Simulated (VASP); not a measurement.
The system is BaS.

```
Ba S
1.0
     4.44219    0.00000    0.00000
    -2.22110    3.84705    0.00000
     0.00000    0.00000    7.78946
Ba S
2 2
Direct
  0.00000 0.00000 0.00000
  0.00000 0.00000 0.50000
  0.33333 0.66667 0.25000
  0.66667 0.33333 0.75000
```

Base run:

* Program: VASP 6.6.1
* Functional: LDA
* Potentials or basis: VASP PAW LDA potentials, release 64 (Ba_sv, S)
* Cutoff: 500 eV
* k mesh: 6 × 6 × 2
* Occupations: gaussian, width 0.01 eV
* Spin: no spin polarisation

Its results: band gap on the k mesh 2.11 eV; pressure -2.4 GPa.

Problem. The run is repeated on the same cell with these changes: functional from LDA to PBE; potentials or basis from VASP PAW LDA potentials, release 64 (Ba_sv, S) to VASP PAW PBE potentials, release 64 (Ba_sv, S). What comes out?

Solution. Band gap on the k mesh 2.32 eV; pressure 0.8 GPa.

Caveats: spin-orbit coupling is left out, which moves the levels of the heavy elements.

A k mesh can miss the band edges.

Wall time of the runs with 4 atoms in the input: LDA single point, 69 s; PBE single point, 70 s. They ran on one MPI rank of Intel Xeon 8259CL. Launch command: `mpirun -np 1 vasp_std > vasp.out`. This isn't a like-for-like benchmark. The hosts were shared with other jobs.
